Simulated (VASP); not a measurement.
# BeSi7O15 (a cell with a defect) in VASP: single point with PBE

Aim: the single point of BeSi7O15 (a cell with a defect) with PBE.

Everything below comes from runs of VASP 6.6.1. Logs are shortened: lines on timing, memory, paths and dates and some standing lists are left out, and cuts for length are marked.

### Step 1. The cell of the first run

The cell holds a defect, 23 atoms: a = 8.726 Å, b = 8.726 Å, c = 7.186 Å, α = 65.69°, β = 65.69°, γ = 48.63°.

### Step 2. Single point, PBE

INCAR

```
SYSTEM = BeSi7O15
PREC = Accurate ; ENCUT = 520
EDIFF = 1E-6 ; ISMEAR = -1
SIGMA = 0.01 ; LREAL = .FALSE.
LASPH = .TRUE. ; NELM = 120
ALGO = Normal ; ISIF = 2
LWAVE = .FALSE. ; LCHARG = .FALSE.
GGA = PE ; NBANDS = 77
GGA_COMPAT = .FALSE.
```

KPOINTS

```
regular mesh
0
G
  1 1 1
  0 0 0
```

POSCAR

```
BeSi7O15
1.0
    0.0000000000      5.0813926900      7.0944098900
    5.0813926900      0.0000000000      7.0944098900
    5.0813926900      5.0813926900      0.0000000000
Si Be O
7 1 15
Direct
    0.2551899678      0.2286320912      0.5370190280
    0.7581651252      0.7196451737      1.0528980147
    0.1964949818      0.5380470141      0.1018399615
    0.7007710130      0.0006033194      0.6195148632
    0.3424268136      0.8987428026      0.3586414206
    0.8404469554      0.4003819700      0.8476530446
    0.0191784082     -0.0188987514      0.1790154850
    0.4932018123      0.5364584573      0.6934228727
    0.0686079892      0.3577702504      0.7183274523
    0.5568065023      0.8812974638      0.2045544545
    1.0978970011      0.7640097966      0.1497497341
    0.4746643231      0.0818233991      0.6308426398
    0.9801649260      0.5661955423      1.1281860033
    0.1908487512      0.9915465615      0.2000842314
    0.7064794575      0.4769539965      0.6898702113
   -0.1045641732      0.1729089697     -0.0005390992
    0.3927672347      0.6823447363      0.5021456912
    0.2348925697      0.0697502453      0.5028569467
    0.7244824838      0.5811139145      0.9934463465
    0.3644297498      0.4709320480      0.8885295054
    0.8422623465      0.0317066088      0.4104814166
    0.2834957851      0.3772631889      0.3196977067
    0.7816394095      0.8862109379      0.8293972687
```

Potentials or basis: VASP PAW PBE potentials, release 64 (Si, Be, O).

Launch:

```sh
> cat potpaw_PBE.64/Si/POTCAR potpaw_PBE.64/Be/POTCAR potpaw_PBE.64/O/POTCAR > POTCAR
> mpirun -np 1 vasp_gam > vasp.out
```

OUTCAR:

```text
SYSTEM = BeSi7O15
   PREC = Accurate
   ENCUT = 520
   EDIFF = 1E-6
   ISMEAR = -1
   LREAL = .FALSE.
   LASPH = .TRUE.
   NELM = 120
   ISIF = 2
   GGA = PE

 ion  position               nearest neighbor table
   1  0.255  0.229  0.537-  22 1.62  18 1.63   9 1.63  12 1.69   6 3.04   5 3.14   3 3.14
   2  0.758  0.720  0.053-  13 1.64  10 1.64  19 1.65  23 1.71   5 3.03   4 3.06   3 3.15
   3  0.196  0.538  0.102-  20 1.61  22 1.66  13 1.67  11 1.68   1 3.14   2 3.15
   4  0.701  0.001  0.620-  21 1.56  12 1.57  23 1.57   2 3.06
   5  0.342  0.899  0.359-  17 1.58  14 1.66  18 1.67  10 1.67   2 3.03   7 3.11   1 3.14
   6  0.840  0.400  0.848-  15 1.59   9 1.66  16 1.66  19 1.73   1 3.04   7 3.14
   7  0.019  0.981  0.179-  11 1.61  16 1.62  14 1.63  21 1.71   5 3.11   6 3.14
   8  0.493  0.536  0.693-  17 1.53  15 1.56  20 1.56
   9  0.069  0.358  0.718-   1 1.63   6 1.66
  10  0.557  0.881  0.205-   2 1.64   5 1.67
  11  0.098  0.764  0.150-   7 1.61   3 1.68
  12  0.475  0.082  0.631-   4 1.57   1 1.69
  13  0.980  0.566  0.128-   2 1.64   3 1.67
  14  0.191  0.992  0.200-   7 1.63   5 1.66
  15  0.706  0.477  0.690-   8 1.56   6 1.59
  16  0.895  0.173  0.999-   7 1.62   6 1.66
  17  0.393  0.682  0.502-   8 1.53   5 1.58
  18  0.235  0.070  0.503-   1 1.63   5 1.67
  19  0.724  0.581  0.993-   2 1.65   6 1.73
  20  0.364  0.471  0.889-   8 1.56   3 1.61
  21  0.842  0.032  0.410-   4 1.56   7 1.71
  22  0.283  0.377  0.320-   1 1.62   3 1.66
  23  0.782  0.886  0.829-   4 1.57   2 1.71

  LATTYP: Found a body centered tetragonal cell.
 ALAT       =     7.1861744579
 C/A-ratio  =     1.9744608015

  Lattice vectors:

 A1 = (  -5.0813926900,   0.0000000000,   7.0944098900)
 A2 = (   5.0813926900,   0.0000000000,   7.0944098900)
 A3 = (   0.0000000000,   5.0813926900,  -7.0944098900)

Analysis of symmetry for initial positions (statically):
=====================================================================
 Subroutine PRICEL returns:
 Original cell was already a primitive cell.

 Routine SETGRP: Setting up the symmetry group for a
 body centered tetragonal supercell.

 Subroutine GETGRP returns: Found  1 space group operations
 (whereof  1 operations were pure point group operations)
 out of a pool of 16 trial point group operations.

The static configuration has the point symmetry C_1 .

Analysis of symmetry for dynamics (positions and initial velocities):
=====================================================================
 Subroutine PRICEL returns:
 Original cell was already a primitive cell.

 Routine SETGRP: Setting up the symmetry group for a
 body centered tetragonal supercell.

 Subroutine GETGRP returns: Found  1 space group operations
 (whereof  1 operations were pure point group operations)
 out of a pool of 16 trial point group operations.

The dynamic configuration has the point symmetry C_1 .

 Subroutine INISYM returns: Found  1 space group operations
 (whereof  1 operations are pure point group operations),
 and found     1 'primitive' translations

----------------------------------------------------------------------------------------

                                     Primitive cell

  volume of cell :     366.3632

  direct lattice vectors                    reciprocal lattice vectors
     0.000000000  5.081392690  7.094409890    -0.098398221  0.098398221  0.070478025
     5.081392690  0.000000000  7.094409890     0.098398221 -0.098398221  0.070478025
     5.081392690  5.081392690  0.000000000     0.098398221  0.098398221 -0.070478025

  length of vectors
     8.726465685  8.726465685  7.186174458     0.155985806  0.155985806  0.155985806

  position of ions in fractional coordinates (direct lattice)
     0.255189968  0.228632091  0.537019028
     0.758165125  0.719645174  0.052898015
     0.196494982  0.538047014  0.101839961
     0.700771013  0.000603319  0.619514863
     0.342426814  0.898742803  0.358641421
     0.840446955  0.400381970  0.847653045
[... 15 lines left out ...]
     0.283495785  0.377263189  0.319697707
     0.781639410  0.886210938  0.829397269

  ion indices of the primitive-cell ions
   primitive index   ion index
                 1           1
                 2           2
                 3           3
                 4           4
                 5           5
                 6           6
[... 15 lines left out ...]
                22          22
                23          23

----------------------------------------------------------------------------------------

 KPOINTS: regular mesh

Automatic generation of k-mesh.
 Grid dimensions read from file:
 generate k-points for:    1    1    1

 Generating k-lattice:

  Cartesian coordinates                     Fractional coordinates (reciprocal lattice)
    -0.098398221  0.098398221  0.070478025     1.000000000  0.000000000  0.000000000
     0.098398221 -0.098398221  0.070478025     0.000000000  1.000000000  0.000000000
     0.098398221  0.098398221 -0.070478025    -0.000000000 -0.000000000  1.000000000

  Length of vectors
     0.155985806  0.155985806  0.155985806

  Shift w.r.t. Gamma in fractional coordinates (k-lattice)
     0.000000000  0.000000000  0.000000000

 Subroutine IBZKPT returns following result:
 ===========================================

 Found      1 irreducible k-points:

 Following reciprocal coordinates:
            Coordinates               Weight
  0.000000  0.000000  0.000000      1.000000
   k-points           NKPTS =      1   k-points in BZ     NKDIM =      1   number of bands    NBANDS=     77
   number of dos      NEDOS =    301   number of ions     NIONS =     23
   total plane-waves  NPLWV = 264600
   dimension x,y,z NGX =    70 NGY =   70 NGZ =   54
   dimension x,y,z NGXF=   140 NGYF=  140 NGZF=  108
   ions per type =               7   1  15
   NGX,Y,Z   is equivalent  to a cutoff of  13.34, 13.34, 12.49 a.u.
   NGXF,Y,Z  is equivalent  to a cutoff of  26.67, 26.67, 24.98 a.u.
 SYSTEM =  BeSi7O15
   PREC   = accura    normal or accurate (medium, high low for compatibility)
   ISTART =      0    job   : 0-new  1-cont  2-samecut
   ICHARG =      2    charge: 1-file 2-atom 10-const
   ISPIN  =      1    spin polarized calculation?
   LNONCOLLINEAR =      F non collinear calculations
   LSORBIT =      F    spin-orbit coupling
   LASPH  =      T    aspherical Exc in radial PAW
   ENCUT  =  520.0 eV  38.22 Ry    6.18 a.u.  16.23 16.23 13.36*2*pi/ulx,y,z
   NELM   =    120;   NELMIN=  2; NELMDL= -5     # of ELM steps
   EDIFF  = 0.1E-05   stopping-criterion for ELM
   LREAL  =      F    real-space projection
   EDIFFG = 0.1E-04   stopping-criterion for IOM
   NSW    =      0    number of steps for IOM
   IBRION =     -1    ionic relax: 0-MD 1-quasi-New 2-CG
   NFREE  =      0    steps in history (QN), initial steepest desc. (CG)
   ISIF   =      2    stress and relaxation
   ISYM   =      2    0-nonsym 1-usesym 2-fastsym
   POTIM  = 0.5000    time-step for ionic-motion
   TEBEG  =    0.0;   TEEND  =   0.0 temperature during run
   PSTRESS=    0.0 pullay stress
   NELECT =     120.0000    total number of electrons
   NUPDOWN=      -1.0000    fix difference up-down
   EMIN   =  10.00;   EMAX   =-10.00  energy-range for DOS
   EFERMI =   0.00;   METHOD = LEGACY
   ISMEAR =    -1;   SIGMA  =   0.01  broadening in eV -4-tet -1-fermi 0-gaus
   EFERMI_NEDOS =   21; number of points for ismear=-14 and -15
   IALGO  =     38    algorithm
   IMIX   =      4    mixing-type and parameters
     AMIX     =   0.40;   BMIX     =  1.00
     AMIX_MAG =   1.60;   BMIX_MAG =  1.00
  volume/ion in A,a.u.               =      15.93       107.49
  Fermi-wavevector in a.u.,A,eV,Ry     =   1.128491  2.132538 17.326900  1.273491
  Thomas-Fermi vector in A             =   2.265181
   LORBIT       =      0    0 simple, 1 ext, 2 COOP (PROOUT), +10 PAW based schemes
   GGA     = PE    functional components
   LHFCALC =     F    Hartree Fock is set to
   AEXX    =    0.0000 exact exchange contribution
   IVDW    =     0    specifies the selected vdW correction
   LEPSILON=     F    determine dielectric tensor
   LRPA    =     F    only Hartree local field effects (RPA)
 non-spin polarized calculation
  energy-cutoff  :      520.00
  volume of cell :      366.36
 maximum number of plane-waves:      4932
 NGX is ok and might be reduce to    70
   NGX = 33   NGY = 33   NGZ = 27

 number of electron     119.9999992 magnetization

 Free energy of the ion-electron system (eV)
  ---------------------------------------------------
  ext. energy  EPLUGINS =         0.00000000
  ---------------------------------------------------
  free energy    TOTEN  =      -176.01830007 eV

  energy without entropy =     -176.01830007  energy(sigma->0) =     -176.01830007

 E-fermi :   0.2788     XC(G=0):  -7.8892

 val. band max:       -0.0184543341   @ k =   0.0000   0.0000   0.0000
 cond. band min:       3.1825151554   @ k =   0.0000   0.0000   0.0000
 fundamental gap:      3.2009694895
 Fermi energy:         0.2788204021

 k-point     1 :       0.0000    0.0000    0.0000
  band No.  band energies     occupation
      1     -20.4586      2.00000
      2     -19.6938      2.00000
      3     -19.6418      2.00000
      4     -19.3020      2.00000
      5     -18.7678      2.00000
      6     -18.7548      2.00000
[... 64 lines left out ...]
     71       8.4651      0.00000
     72       8.5831      0.00000
 [bands above 72 left out]

------------------------ aborting loop because EDIFF is reached ----------------------------------------

  FORCE on cell =-STRESS in cart. coord.  units (eV):
  Direction    XX          YY          ZZ          XY          YZ          ZX
  --------------------------------------------------------------------------------------
  -------------------------------------------------------------------------------------
  Total      -14.9467268     -5.6228075     -5.4788584     -1.2293407     -2.4736384     -1.7111569
  in kB      -65.3649433    -24.5896308    -23.9601133     -5.3761461    -10.8177018     -7.4832220
  external PRESSURE =     -37.9715625 kB  Pullay stress =       0.0000000 kB

 VOLUME and BASIS-vectors are now :
 -----------------------------------------------------------------------------
  energy-cutoff  :      520.00
  volume of cell :      366.36
      direct lattice vectors                 reciprocal lattice vectors
     0.000000000  5.081392690  7.094409890    -0.098398221  0.098398221  0.070478025
     5.081392690  0.000000000  7.094409890     0.098398221 -0.098398221  0.070478025
     5.081392690  5.081392690  0.000000000     0.098398221  0.098398221 -0.070478025

 POSITION                                       TOTAL-FORCE (eV/Angst)
 -----------------------------------------------------------------------------------
      3.89057      4.02553      3.43243        -0.209274     -0.270157     -0.055140
      3.92560      4.12133     10.48419        -0.595622      0.264197     -0.090515
      3.25152      1.51596      5.21114         0.441953     -0.107161      0.075391
      3.15106      6.70889      4.97584         0.117869     -0.137297     -0.254833
      6.38926      3.56240      8.80537         0.102954      0.047921      0.286424
      6.34176      8.57790      8.80295         0.698961      0.217640      0.105633
[... 15 lines left out ...]
      3.54153      3.06506      4.68770        -0.377348     -0.047303     -0.087379
      8.71768      8.18631     11.83241        -0.295008      0.090748     -0.183611
 -----------------------------------------------------------------------------------
    total drift:                                0.000553     -0.000189      0.001920

  FREE ENERGIE OF THE ION-ELECTRON SYSTEM (eV)
  ---------------------------------------------------
  free  energy   TOTEN  =      -176.0183000721 eV

  energy  without entropy=     -176.0183000721  energy(sigma->0) =     -176.01830007
```

It took 2.4 min on 1 thread of Intel Xeon 8481C, shared host; peak memory 0.56 GiB.

What came out:

| Item | Value |
| --- | --- |
| Free energy | -176.0183 eV |
| Pressure | -3.8 GPa |
| Largest force | 1.214 eV/Å |

Forces on the atoms (eV/Å):
```
Si  -0.209 -0.270 -0.055
Si  -0.596  0.264 -0.091
Si   0.442 -0.107  0.075
Si   0.118 -0.137 -0.255
Si   0.103  0.048  0.286
Si   0.699  0.218  0.106
Si   0.227  0.160  0.103
Be   0.480  0.032  0.136
O   -0.305 -0.093  0.082
O   -0.604  0.097 -0.396
O   -0.122 -0.116  0.525
O   -0.026 -0.289  0.098
O    0.006 -0.536  0.162
O    0.085  0.356 -0.101
O    0.505 -0.016 -0.317
O    0.400  0.020  0.141
O   -0.074  0.211 -0.257
O   -0.342 -0.148  0.118
O   -0.873 -0.021  0.157
O    1.142  0.338 -0.231
O   -0.384 -0.054 -0.017
O   -0.377 -0.047 -0.087
O   -0.295  0.091 -0.184
```

Stress tensor (GPa, compression positive):
```
-6.54 -0.54 -0.75
-0.54 -2.46 -1.08
-0.75 -1.08 -2.40
```

Levels at points of the mesh, in eV from the Fermi level:
| k point | band 58 | band 59 | band 60 | band 61 | band 62 | band 63 |
| --- | --- | --- | --- | --- | --- | --- |
| (0.00, 0.00, 0.00) | -0.71 | -0.63 | -0.30 | 2.90 | 4.12 | 5.44 |

Caveat: the k points lie up to 0.98 Å⁻¹ apart, too coarse for converged energies, forces and pressures.
